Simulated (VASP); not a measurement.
# CuAu (Cm) in VASP: single point with PBEsol

Aim: the single point of CuAu with PBEsol.

All numbers are computed with VASP 6.6.1; they aren't measurements. Logs are shortened: lines on timing, memory, paths and dates and some standing lists are left out, and cuts for length are marked.

### 1 The cell of the first run

Symmetry: Cm, No. 8, monoclinic system. Conventional cell: a = 4.032 Å, b = 4.032 Å, c = 3.582 Å, α = 90.00°, β = 90.00°, γ = 90.00°. Cu (site symmetry m) has 1 Au at 1.56 Å within 2.1 Å. Au (site symmetry m) has 1 Cu at 1.56 Å within 2.1 Å.

### 2 Single point, PBEsol (shortest bond scaled by 0.58)

Input file INCAR:

```
PREC = Accurate ; ENCUT = 820
EDIFF = 1E-6 ; ISMEAR = -1
SIGMA = 0.05 ; LREAL = False
LASPH = True ; NELM = 120
ALGO = Normal ; ISIF = 2
LWAVE = False ; LCHARG = False
GGA = PS ; NBANDS = 26
GGA_COMPAT = False
```

Input file KPOINTS:

```
regular mesh
0
Gamma
  11 11 8
```

Input file POSCAR:

```
CuAu
1.0
    2.8507024026      0.0000000000      0.0000000000
    0.0000000000      2.8507024026      0.0000000000
    0.0000000000      0.0000000000      3.5816088600
Cu Au
1 1
Direct
    0.3950000000      0.3950000000      0.3950000000
    0.1050000000      0.1050000000      0.1050000000
```

Potentials or basis: VASP PAW PBE potentials, release 64 (Cu_sv_GW, Au_sv_GW).

Run with:

```bash
cat potpaw_PBE.64/Cu_sv_GW/POTCAR potpaw_PBE.64/Au_sv_GW/POTCAR > POTCAR
mpirun -np 1 vasp_std > vasp.out
```

OUTCAR:

```text
PREC = Accurate
   ENCUT = 820
   EDIFF = 1E-6
   ISMEAR = -1
   LREAL = False
   LASPH = True
   NELM = 120
   ISIF = 2
   GGA = PS

 ion  position               nearest neighbor table
   1  0.395  0.395  0.395-   2 1.56   2 2.42   2 2.42   2 2.80
   2  0.105  0.105  0.105-   1 1.56   1 2.42   1 2.42   1 2.80

  LATTYP: Found a simple tetragonal cell.
 ALAT       =     2.8507024026
 C/A-ratio  =     1.2563952157

  Lattice vectors:

 A1 = (   2.8507024026,   0.0000000000,   0.0000000000)
 A2 = (   0.0000000000,   2.8507024026,   0.0000000000)
 A3 = (   0.0000000000,   0.0000000000,   3.5816088600)

Analysis of symmetry for initial positions (statically):
=====================================================================
 Subroutine PRICEL returns:
 Original cell was already a primitive cell.

 Routine SETGRP: Setting up the symmetry group for a
 simple tetragonal supercell.

 Subroutine GETGRP returns: Found  2 space group operations
 (whereof  2 operations were pure point group operations)
 out of a pool of 16 trial point group operations.

The static configuration has the point symmetry C_1h.

Analysis of symmetry for dynamics (positions and initial velocities):
=====================================================================
 Subroutine PRICEL returns:
 Original cell was already a primitive cell.

 Routine SETGRP: Setting up the symmetry group for a
 simple tetragonal supercell.

 Subroutine GETGRP returns: Found  2 space group operations
 (whereof  2 operations were pure point group operations)
 out of a pool of 16 trial point group operations.

The dynamic configuration has the point symmetry C_1h.

 Subroutine INISYM returns: Found  2 space group operations
 (whereof  2 operations are pure point group operations),
 and found     1 'primitive' translations

----------------------------------------------------------------------------------------

                                     Primitive cell

  volume of cell :      29.1060

  direct lattice vectors                    reciprocal lattice vectors
     2.850702403  0.000000000  0.000000000     0.350790738  0.000000000  0.000000000
     0.000000000  2.850702403  0.000000000     0.000000000  0.350790738  0.000000000
     0.000000000  0.000000000  3.581608860     0.000000000  0.000000000  0.279204134

  length of vectors
     2.850702403  2.850702403  3.581608860     0.350790738  0.350790738  0.279204134

  position of ions in fractional coordinates (direct lattice)
     0.395000000  0.395000000  0.395000000
     0.105000000  0.105000000  0.105000000

  ion indices of the primitive-cell ions
   primitive index   ion index
                 1           1
                 2           2

----------------------------------------------------------------------------------------

 KPOINTS: regular mesh

Automatic generation of k-mesh.
 Grid dimensions read from file:
 generate k-points for:   11   11    8

 Generating k-lattice:

  Cartesian coordinates                     Fractional coordinates (reciprocal lattice)
     0.031890067  0.000000000  0.000000000     0.090909091  0.000000000  0.000000000
     0.000000000  0.031890067  0.000000000     0.000000000  0.090909091  0.000000000
     0.000000000  0.000000000  0.034900517     0.000000000  0.000000000  0.125000000

  Length of vectors
     0.031890067  0.031890067  0.034900517

  Shift w.r.t. Gamma in fractional coordinates (k-lattice)
     0.000000000  0.000000000  0.000000000

 Subroutine IBZKPT returns following result:
 ===========================================

 Found    270 irreducible k-points:

 Following reciprocal coordinates:
            Coordinates               Weight
  0.000000  0.000000  0.000000      1.000000
  0.090909  0.000000  0.000000      4.000000
  0.181818  0.000000  0.000000      4.000000
  0.272727  0.000000  0.000000      4.000000
  0.363636  0.000000  0.000000      4.000000
  0.454545  0.000000  0.000000      4.000000
[... 16 lines left out ...]
  0.454545  0.181818  0.000000      4.000000
 -0.181818  0.454545  0.000000      4.000000
 [... further k-points ...]
   k-points           NKPTS =    270   k-points in BZ     NKDIM =    270   number of bands    NBANDS=     26
   number of dos      NEDOS =    301   number of ions     NIONS =      2
   total plane-waves  NPLWV =  28224
   dimension x,y,z NGX =    28 NGY =   28 NGZ =   36
   dimension x,y,z NGXF=    56 NGYF=   56 NGZF=   72
   ions per type =               1   1
   NGX,Y,Z   is equivalent  to a cutoff of  16.33, 16.33, 16.71 a.u.
   NGXF,Y,Z  is equivalent  to a cutoff of  32.66, 32.66, 33.42 a.u.
 SYSTEM =  unknown system
   PREC   = accura    normal or accurate (medium, high low for compatibility)
   ISTART =      0    job   : 0-new  1-cont  2-samecut
   ICHARG =      2    charge: 1-file 2-atom 10-const
   ISPIN  =      1    spin polarized calculation?
   LNONCOLLINEAR =      F non collinear calculations
   LSORBIT =      F    spin-orbit coupling
   LASPH  =      T    aspherical Exc in radial PAW
   ENCUT  =  820.0 eV  60.27 Ry    7.76 a.u.   6.66  6.66  8.36*2*pi/ulx,y,z
   NELM   =    120;   NELMIN=  2; NELMDL= -5     # of ELM steps
   EDIFF  = 0.1E-05   stopping-criterion for ELM
   LREAL  =      F    real-space projection
   EDIFFG = 0.1E-04   stopping-criterion for IOM
   NSW    =      0    number of steps for IOM
   IBRION =     -1    ionic relax: 0-MD 1-quasi-New 2-CG
   NFREE  =      0    steps in history (QN), initial steepest desc. (CG)
   ISIF   =      2    stress and relaxation
   ISYM   =      2    0-nonsym 1-usesym 2-fastsym
   POTIM  = 0.5000    time-step for ionic-motion
   TEBEG  =    0.0;   TEEND  =   0.0 temperature during run
   PSTRESS=    0.0 pullay stress
   NELECT =      38.0000    total number of electrons
   NUPDOWN=      -1.0000    fix difference up-down
   EMIN   =  10.00;   EMAX   =-10.00  energy-range for DOS
   EFERMI =   0.00;   METHOD = LEGACY
   ISMEAR =    -1;   SIGMA  =   0.05  broadening in eV -4-tet -1-fermi 0-gaus
   EFERMI_NEDOS =   21; number of points for ismear=-14 and -15
   IALGO  =     38    algorithm
   IMIX   =      4    mixing-type and parameters
     AMIX     =   0.40;   BMIX     =  1.00
     AMIX_MAG =   1.60;   BMIX_MAG =  1.00
  volume/ion in A,a.u.               =      14.55        98.21
  Fermi-wavevector in a.u.,A,eV,Ry     =   1.789268  3.381226 43.558779  3.201480
  Thomas-Fermi vector in A             =   2.852276
   LORBIT       =      0    0 simple, 1 ext, 2 COOP (PROOUT), +10 PAW based schemes
   GGA     = PS    functional components
   LHFCALC =     F    Hartree Fock is set to
   AEXX    =    0.0000 exact exchange contribution
   IVDW    =     0    specifies the selected vdW correction
   LEPSILON=     F    determine dielectric tensor
   LRPA    =     F    only Hartree local field effects (RPA)
 non-spin polarized calculation
  energy-cutoff  :      820.00
  volume of cell :       29.11
 maximum number of plane-waves:      1573
   NGX = 13   NGY = 13   NGZ = 17

 number of electron      38.0000008 magnetization

 Free energy of the ion-electron system (eV)
  ---------------------------------------------------
  ext. energy  EPLUGINS =         0.00000000
  ---------------------------------------------------
  free energy    TOTEN  =         8.26659630 eV

  energy without entropy =        8.27136447  energy(sigma->0) =        8.26898038

 E-fermi :   8.8113     XC(G=0): -13.0885

 val. band max:        8.7817489131   @ k =   0.3636   0.0000   0.5000
 cond. band min:       8.8363557282   @ k =   0.4545   0.1818   0.3750
 fundamental gap:      0.0546068152
 Fermi energy:         8.8112717583

 k-point     1 :       0.0000    0.0000    0.0000
  band No.  band energies     occupation
      1    -105.5126      2.00000
      2     -98.8592      2.00000
      3     -64.4710      2.00000
      4     -62.6292      2.00000
      5     -62.5440      2.00000
      6     -50.5159      2.00000
[... 18 lines left out ...]
     25      22.7308      0.00000
     26      26.7434      0.00000

 k-point     2 :       0.0909    0.0000    0.0000
  band No.  band energies     occupation
      1    -105.5122      2.00000
      2     -98.8590      2.00000
      3     -64.4715      2.00000
      4     -62.6302      2.00000
      5     -62.5443      2.00000
      6     -50.5178      2.00000
[... 18 lines left out ...]
     25      24.5674      0.00000
     26      26.7523      0.00000

 k-point     3 :       0.1818    0.0000    0.0000
  band No.  band energies     occupation
      1    -105.5115      2.00000
      2     -98.8587      2.00000
      3     -64.4730      2.00000
      4     -62.6330      2.00000
      5     -62.5453      2.00000
      6     -50.5234      2.00000
[... 18 lines left out ...]
     25      25.9015      0.00000
     26      26.3297      0.00000

 k-point     4 :       0.2727    0.0000    0.0000
  band No.  band energies     occupation
      1    -105.5104      2.00000
      2     -98.8582      2.00000
      3     -64.4749      2.00000
      4     -62.6367      2.00000
      5     -62.5464      2.00000
      6     -50.5315      2.00000
[... 18 lines left out ...]
     25      24.9764      0.00000
     26      25.0838      0.00000

 k-point     5 :       0.3636    0.0000    0.0000
  band No.  band energies     occupation
      1    -105.5095      2.00000
      2     -98.8577      2.00000
      3     -64.4767      2.00000
      4     -62.6402      2.00000
      5     -62.5474      2.00000
      6     -50.5397      2.00000
[... 18 lines left out ...]
     25      23.7241      0.00000
     26      24.1329      0.00000

 k-point     6 :       0.4545    0.0000    0.0000
  band No.  band energies     occupation
      1    -105.5088      2.00000
      2     -98.8574      2.00000
      3     -64.4777      2.00000
      4     -62.6423      2.00000
      5     -62.5478      2.00000
      6     -50.5450      2.00000
[... 427 lines left out ...]
 k-point    21 :       0.3636    0.1818    0.0000
  band No.  band energies     occupation
      1    -105.5084      2.00000
      2     -98.8571      2.00000
      3     -64.4788      2.00000
      4     -62.6436      2.00000
      5     -62.5489      2.00000
      6     -50.5457      2.00000
[... 18 lines left out ...]
     25      22.9904      0.00000
     26      24.1364      0.00000

 k-point    22 :      -0.1818    0.3636    0.0000
  band No.  band energies     occupation
      1    -105.5084      2.00000
      2     -98.8571      2.00000
      3     -64.4792      2.00000
      4     -62.6434      2.00000
      5     -62.5489      2.00000
      6     -50.5446      2.00000
[... 18 lines left out ...]
     25      23.0196      0.00000
     26      23.4758      0.00000

 k-point    23 :       0.4545    0.1818    0.0000
  band No.  band energies     occupation
      1    -105.5079      2.00000
      2     -98.8568      2.00000
      3     -64.4801      2.00000
      4     -62.6458      2.00000
      5     -62.5495      2.00000
      6     -50.5502      2.00000
[... 18 lines left out ...]
     25      22.1675      0.00000
     26      22.9342      0.00000

 k-point    24 :      -0.1818    0.4545    0.0000
  band No.  band energies     occupation
      1    -105.5079      2.00000
      2     -98.8568      2.00000
      3     -64.4803      2.00000
      4     -62.6457      2.00000
      5     -62.5495      2.00000
      6     -50.5498      2.00000
[... 18 lines left out ...]
     25      22.1689      0.00000
     26      22.6288      0.00000

 [... further k-points ...]

------------------------ aborting loop because EDIFF is reached ----------------------------------------

  FORCE on cell =-STRESS in cart. coord.  units (eV):
  Direction    XX          YY          ZZ          XY          YZ          ZX
  --------------------------------------------------------------------------------------
  -------------------------------------------------------------------------------------
  Total       32.7977312     32.7977312     48.0129889     28.1062218     37.2339069     37.2339042
  in kB     1805.3959578   1805.3959578   2642.9406168   1547.1454091   2049.5913128   2049.5911669
  external PRESSURE =    2084.5775108 kB  Pullay stress =       0.0000000 kB

 VOLUME and BASIS-vectors are now :
 -----------------------------------------------------------------------------
  energy-cutoff  :      820.00
  volume of cell :       29.11
      direct lattice vectors                 reciprocal lattice vectors
     2.850702403  0.000000000  0.000000000     0.350790738  0.000000000  0.000000000
     0.000000000  2.850702403  0.000000000     0.000000000  0.350790738  0.000000000
     0.000000000  0.000000000  3.581608860     0.000000000  0.000000000  0.279204134

 POSITION                                       TOTAL-FORCE (eV/Angst)
 -----------------------------------------------------------------------------------
      1.12603      1.12603      1.41474        35.874609     35.874609     47.251134
      0.29932      0.29932      0.37607       -35.874609    -35.874609    -47.251134
 -----------------------------------------------------------------------------------
    total drift:                               -0.004132     -0.004132     -0.002915

  FREE ENERGIE OF THE ION-ELECTRON SYSTEM (eV)
  ---------------------------------------------------
  free  energy   TOTEN  =         8.2665963006 eV

  energy  without entropy=        8.2713644690  energy(sigma->0) =        8.26898038
```

It took 7.1 min on 1 thread of Intel Xeon Platinum 8259CL at 2.50GHz (Skylake/Cascade Lake), shared host; peak memory 0.58 GiB.

What came out:

```
Free energy            : 8.2666 eV
Pressure               : 208.5 GPa
Largest force          : 69.330 eV/Å
Band gap on the k mesh : zero (bands 19 and 20 overlap by 2.88 eV)
```

Forces in eV/Å, atoms in the order of the input:
```
Cu   35.875  35.875  47.251
Au  -35.875 -35.875 -47.251
```

Caveat: the cell differs from its parent crystal (shortest bond scaled by 0.58); atoms lie so close that the PAW spheres overlap strongly, which falsifies energies and pressures; the stress differs along the axes, from 181 to 264 GPa; the PAW data sets were made with another functional, which shifts forces and pressure a little; spin-orbit coupling is left out, which moves the levels of the heavy elements.

The gap in the log of VASP goes by the Fermi energy; the results here count the filled bands.